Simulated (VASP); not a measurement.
# Cd4Te3O (P4mm) in VASP: single point with PBE

Aim: the single point of Cd4Te3O with PBE.

Program: VASP 6.6.1. These are calculated values, not measurements. Logs are shortened: lines on timing, memory, paths and dates and some standing lists are left out, and cuts for length are marked.

**1. The cell of the first run**

Symmetry: P4mm, No. 99, tetragonal system. The conventional cell has a = 4.586 Å, b = 4.586 Å, c = 10.591 Å, α = 90.00°, β = 90.00°, γ = 90.00°. Cd (site symmetry 2mm) has 2 O at 2.36 Å and 2 Te at 2.90 Å within 3.1 Å. Cd (site symmetry 2mm) has 4 Te at 2.91 to 2.93 Å and 4 Cd at 3.24 Å within 3.8 Å. Within 3.8 Å of Te (site symmetry 4mm) lie 4 Cd at 2.91 Å. Te (site symmetry 4mm) has 8 Cd at 2.93 to 3.62 Å and 4 O at 3.95 Å within 4.0 Å. Within 3.8 Å of Te (site symmetry 4mm) lie 4 Cd at 2.90 Å. Within 3.1 Å of O (site symmetry 4mm) lie 4 Cd at 2.36 Å.

The cell was generated, and may not be a known phase.

**2. Single point, PBE**

INCAR

```
SYSTEM = Cd4Te3O
PREC     = Accurate       ! precision mode
ENCUT    = 600            ! plane-wave cutoff, eV
EDIFF    = 1E-6           ! SCF threshold, eV
ISMEAR   = 0              ! smearing method
SIGMA    = 0.15           ! smearing width, eV
LREAL    = .FALSE.        ! projectors in reciprocal space
LASPH    = .TRUE.         ! aspherical terms in the spheres
NELM     = 120            ! most SCF steps
ALGO     = Normal         ! electronic algorithm
ISIF     = 2              ! what is computed and relaxed
LWAVE    = .FALSE.        ! write WAVECAR
LCHARG   = .FALSE.        ! write CHGCAR
GGA      = PE             ! functional
NBANDS   = 46             ! bands
GGA_COMPAT= .FALSE.
```

KPOINTS

```
regular mesh
0
G
  3 3 1
  0 0 0
```

POSCAR

```
Cd4Te3O
1.0
    4.5864811362      0.0000000000      0.0000000000
    0.0000000000      4.5864811362      0.0000000000
    0.0000000000      0.0000000000     10.5910355488
Cd Te O
4 3 1
Direct
    0.5000000000      0.0000000000      0.0462996746
    0.5000000000      0.0000000000      0.4834383980
    0.0000000000      0.5000000000      0.0462996746
    0.0000000000      0.5000000000      0.4834383980
    0.0000000000      0.0000000000      0.6533448110
    0.5000000000      0.5000000000      0.3105962724
    0.5000000000      0.5000000000      0.8793820144
    0.0000000000      0.0000000000      0.0972017669
```

Potentials or basis: VASP PAW PBE potentials, release 64 (Cd, Te, O).

On the command line:

```
$ cat potpaw_PBE.64/Cd/POTCAR potpaw_PBE.64/Te/POTCAR potpaw_PBE.64/O/POTCAR > POTCAR
$ mpirun -np 1 vasp_std > vasp.out
```

OUTCAR:

```text
SYSTEM = Cd4Te3O
   PREC = Accurate
   ENCUT = 600
   EDIFF = 1E-6
   ISMEAR = 0
   LREAL = .FALSE.
   LASPH = .TRUE.
   NELM = 120
   ISIF = 2
   GGA = PE

 ion  position               nearest neighbor table
   1  0.500  0.000  0.046-   8 2.36   8 2.36   7 2.90   7 2.90   3 3.24   3 3.24   3 3.24   3 3.24
                             6 3.62   6 3.62
   2  0.500  0.000  0.483-   5 2.91   5 2.91   6 2.93   6 2.93   4 3.24   4 3.24   4 3.24   4 3.24

   3  0.000  0.500  0.046-   8 2.36   8 2.36   7 2.90   7 2.90   1 3.24   1 3.24   1 3.24   1 3.24
                             6 3.62   6 3.62
   4  0.000  0.500  0.483-   5 2.91   5 2.91   6 2.93   6 2.93   2 3.24   2 3.24   2 3.24   2 3.24

   5  0.000  0.000  0.653-   2 2.91   4 2.91   4 2.91   2 2.91
   6  0.500  0.500  0.311-   2 2.93   4 2.93   2 2.93   4 2.93   1 3.62   3 3.62   3 3.62   1 3.62

   7  0.500  0.500  0.879-   1 2.90   3 2.90   1 2.90   3 2.90
   8  0.000  0.000  0.097-   1 2.36   3 2.36   3 2.36   1 2.36

  LATTYP: Found a simple tetragonal cell.
 ALAT       =     4.5864811362
 C/A-ratio  =     2.3091854592

  Lattice vectors:

 A1 = (   4.5864811362,   0.0000000000,   0.0000000000)
 A2 = (   0.0000000000,   4.5864811362,   0.0000000000)
 A3 = (   0.0000000000,   0.0000000000,  10.5910355488)

Analysis of symmetry for initial positions (statically):
=====================================================================
 Subroutine PRICEL returns:
 Original cell was already a primitive cell.

 Routine SETGRP: Setting up the symmetry group for a
 simple tetragonal supercell.

 Subroutine GETGRP returns: Found  8 space group operations
 (whereof  8 operations were pure point group operations)
 out of a pool of 16 trial point group operations.

The static configuration has the point symmetry C_4v.

Analysis of symmetry for dynamics (positions and initial velocities):
=====================================================================
 Subroutine PRICEL returns:
 Original cell was already a primitive cell.

 Routine SETGRP: Setting up the symmetry group for a
 simple tetragonal supercell.

 Subroutine GETGRP returns: Found  8 space group operations
 (whereof  8 operations were pure point group operations)
 out of a pool of 16 trial point group operations.

The dynamic configuration has the point symmetry C_4v.

 Subroutine INISYM returns: Found  8 space group operations
 (whereof  8 operations are pure point group operations),
 and found     1 'primitive' translations

----------------------------------------------------------------------------------------

                                     Primitive cell

  volume of cell :     222.7910

  direct lattice vectors                    reciprocal lattice vectors
     4.586481136  0.000000000  0.000000000     0.218032075  0.000000000  0.000000000
     0.000000000  4.586481136  0.000000000     0.000000000  0.218032075  0.000000000
     0.000000000  0.000000000 10.591035549     0.000000000  0.000000000  0.094419473

  length of vectors
     4.586481136  4.586481136 10.591035549     0.218032075  0.218032075  0.094419473

  position of ions in fractional coordinates (direct lattice)
     0.500000000  0.000000000  0.046299675
     0.500000000  0.000000000  0.483438398
     0.000000000  0.500000000  0.046299675
     0.000000000  0.500000000  0.483438398
     0.000000000  0.000000000  0.653344811
     0.500000000  0.500000000  0.310596272
     0.500000000  0.500000000  0.879382014
     0.000000000  0.000000000  0.097201767

  ion indices of the primitive-cell ions
   primitive index   ion index
                 1           1
                 2           2
                 3           3
                 4           4
                 5           5
                 6           6
                 7           7
                 8           8

----------------------------------------------------------------------------------------

 KPOINTS: regular mesh

Automatic generation of k-mesh.
 Grid dimensions read from file:
 generate k-points for:    3    3    1

 Generating k-lattice:

  Cartesian coordinates                     Fractional coordinates (reciprocal lattice)
     0.072677358  0.000000000  0.000000000     0.333333333  0.000000000  0.000000000
     0.000000000  0.072677358  0.000000000     0.000000000  0.333333333  0.000000000
     0.000000000  0.000000000  0.094419473     0.000000000  0.000000000  1.000000000

  Length of vectors
     0.072677358  0.072677358  0.094419473

  Shift w.r.t. Gamma in fractional coordinates (k-lattice)
     0.000000000  0.000000000  0.000000000

 Subroutine IBZKPT returns following result:
 ===========================================

 Found      3 irreducible k-points:

 Following reciprocal coordinates:
            Coordinates               Weight
  0.000000  0.000000  0.000000      1.000000
  0.333333  0.000000  0.000000      4.000000
  0.333333  0.333333  0.000000      4.000000
   k-points           NKPTS =      3   k-points in BZ     NKDIM =      3   number of bands    NBANDS=     46
   number of dos      NEDOS =    301   number of ions     NIONS =      8
   total plane-waves  NPLWV = 144000
   dimension x,y,z NGX =    40 NGY =   40 NGZ =   90
   dimension x,y,z NGXF=    80 NGYF=   80 NGZF=  180
   ions per type =               4   3   1
   NGX,Y,Z   is equivalent  to a cutoff of  14.50, 14.50, 14.13 a.u.
   NGXF,Y,Z  is equivalent  to a cutoff of  29.00, 29.00, 28.25 a.u.
 SYSTEM =  Cd4Te3O
   PREC   = accura    normal or accurate (medium, high low for compatibility)
   ISTART =      0    job   : 0-new  1-cont  2-samecut
   ICHARG =      2    charge: 1-file 2-atom 10-const
   ISPIN  =      1    spin polarized calculation?
   LNONCOLLINEAR =      F non collinear calculations
   LSORBIT =      F    spin-orbit coupling
   LASPH  =      T    aspherical Exc in radial PAW
   ENCUT  =  600.0 eV  44.10 Ry    6.64 a.u.   9.16  9.16 21.15*2*pi/ulx,y,z
   NELM   =    120;   NELMIN=  2; NELMDL= -5     # of ELM steps
   EDIFF  = 0.1E-05   stopping-criterion for ELM
   LREAL  =      F    real-space projection
   EDIFFG = 0.1E-04   stopping-criterion for IOM
   NSW    =      0    number of steps for IOM
   IBRION =     -1    ionic relax: 0-MD 1-quasi-New 2-CG
   NFREE  =      0    steps in history (QN), initial steepest desc. (CG)
   ISIF   =      2    stress and relaxation
   ISYM   =      2    0-nonsym 1-usesym 2-fastsym
   POTIM  = 0.5000    time-step for ionic-motion
   TEBEG  =    0.0;   TEEND  =   0.0 temperature during run
   PSTRESS=    0.0 pullay stress
   NELECT =      72.0000    total number of electrons
   NUPDOWN=      -1.0000    fix difference up-down
   EMIN   =  10.00;   EMAX   =-10.00  energy-range for DOS
   EFERMI =   0.00;   METHOD = LEGACY
   ISMEAR =     0;   SIGMA  =   0.15  broadening in eV -4-tet -1-fermi 0-gaus
   EFERMI_NEDOS =   21; number of points for ismear=-14 and -15
   IALGO  =     38    algorithm
   IMIX   =      4    mixing-type and parameters
     AMIX     =   0.40;   BMIX     =  1.00
     AMIX_MAG =   1.60;   BMIX_MAG =  1.00
  volume/ion in A,a.u.               =      27.85       187.93
  Fermi-wavevector in a.u.,A,eV,Ry     =   1.123448  2.123010 17.172406  1.262136
  Thomas-Fermi vector in A             =   2.260115
   LORBIT       =      0    0 simple, 1 ext, 2 COOP (PROOUT), +10 PAW based schemes
   GGA     = PE    functional components
   LHFCALC =     F    Hartree Fock is set to
   AEXX    =    0.0000 exact exchange contribution
   IVDW    =     0    specifies the selected vdW correction
   LEPSILON=     F    determine dielectric tensor
   LRPA    =     F    only Hartree local field effects (RPA)
 non-spin polarized calculation
 Gauss-broadening in eV      SIGMA  =   0.15
  energy-cutoff  :      600.00
  volume of cell :      222.79
 maximum number of plane-waves:      7451
 NGX is ok and might be reduce to    40

 number of electron      71.9999990 magnetization

 Free energy of the ion-electron system (eV)
  ---------------------------------------------------
  ext. energy  EPLUGINS =         0.00000000
  ---------------------------------------------------
  free energy    TOTEN  =       -20.18362616 eV

  energy without entropy =      -20.18357458  energy(sigma->0) =      -20.18360037

 E-fermi :   2.9471     XC(G=0):  -9.2269

 val. band max:        2.5625596135   @ k =   0.0000   0.0000   0.0000
 cond. band min:       3.3121088444   @ k =   0.0000   0.0000   0.0000
 fundamental gap:      0.7495492309
 Fermi energy:         2.9470687132

 k-point     1 :       0.0000    0.0000    0.0000
  band No.  band energies     occupation
      1     -13.6897      2.00000
      2      -8.7084      2.00000
      3      -8.3677      2.00000
      4      -7.7775      2.00000
      5      -6.4239      2.00000
      6      -6.1800      2.00000
[... 38 lines left out ...]
     45       7.2766      0.00000
     46       8.4387      0.00000

 k-point     2 :       0.3333    0.0000    0.0000
  band No.  band energies     occupation
      1     -13.6084      2.00000
      2      -8.4793      2.00000
      3      -8.3147      2.00000
      4      -7.7085      2.00000
      5      -6.2251      2.00000
      6      -6.0674      2.00000
[... 38 lines left out ...]
     45       7.8949      0.00000
     46       8.8192      0.00000

 k-point     3 :       0.3333    0.3333    0.0000
  band No.  band energies     occupation
      1     -13.5285      2.00000
      2      -8.3347      2.00000
      3      -8.2550      2.00000
      4      -7.6271      2.00000
      5      -6.2758      2.00000
      6      -6.0619      2.00000
[... 38 lines left out ...]
     45       8.8759      0.00000
     46       9.0783      0.00000

------------------------ aborting loop because EDIFF is reached ----------------------------------------

  FORCE on cell =-STRESS in cart. coord.  units (eV):
  Direction    XX          YY          ZZ          XY          YZ          ZX
  --------------------------------------------------------------------------------------
  -------------------------------------------------------------------------------------
  Total        0.8372795      0.8372795      0.4445119      0.0000000      0.0000000     -0.0000000
  in kB        6.0212044      6.0212044      3.1966592      0.0000000      0.0000000     -0.0000000
  external PRESSURE =       5.0796893 kB  Pullay stress =       0.0000000 kB

 VOLUME and BASIS-vectors are now :
 -----------------------------------------------------------------------------
  energy-cutoff  :      600.00
  volume of cell :      222.79
      direct lattice vectors                 reciprocal lattice vectors
     4.586481136  0.000000000  0.000000000     0.218032075  0.000000000  0.000000000
     0.000000000  4.586481136  0.000000000     0.000000000  0.218032075  0.000000000
     0.000000000  0.000000000 10.591035549     0.000000000  0.000000000  0.094419473

 POSITION                                       TOTAL-FORCE (eV/Angst)
 -----------------------------------------------------------------------------------
      2.29324      0.00000      0.49036        -0.000000      0.000000      0.007763
      2.29324      0.00000      5.12011        -0.000000      0.000000      0.007342
      0.00000      2.29324      0.49036        -0.000000     -0.000000      0.007763
      0.00000      2.29324      5.12011        -0.000000      0.000000      0.007342
      0.00000      0.00000      6.91960        -0.000000      0.000000      0.071419
      2.29324      2.29324      3.28954        -0.000000     -0.000000     -0.057832
      2.29324      2.29324      9.31357        -0.000000     -0.000000     -0.093979
      0.00000      0.00000      1.02947         0.000000      0.000000      0.050183
 -----------------------------------------------------------------------------------
    total drift:                               -0.000000      0.000000     -0.001968

  FREE ENERGIE OF THE ION-ELECTRON SYSTEM (eV)
  ---------------------------------------------------
  free  energy   TOTEN  =       -20.1836261586 eV

  energy  without entropy=      -20.1835745836  energy(sigma->0) =      -20.18360037
```

Wall time 82 s (1 thread of Intel Xeon 8481C, shared host); peak memory 0.37 GiB.

Results:

```yaml
Free_energy: -20.1836 eV
Pressure: 0.5 GPa
Largest_force: 0.094 eV/Å
Band_gap_on_the_k_mesh: 0.75 eV
```

Forces on the atoms (eV/Å):
```
Cd   0.000  0.000  0.008
Cd   0.000  0.000  0.007
Cd   0.000  0.000  0.008
Cd   0.000  0.000  0.007
Te   0.000  0.000  0.071
Te   0.000  0.000 -0.058
Te   0.000  0.000 -0.094
O    0.000  0.000  0.050
```

Stress tensor (GPa, compression positive):
```
0.60 0.00 0.00
0.00 0.60 0.00
0.00 0.00 0.32
```

Caveat: the k points lie up to 0.59 Å⁻¹ apart; semilocal functionals underestimate gaps, and a narrow one can read as zero; spin-orbit coupling is left out, which moves the levels of the heavy elements.
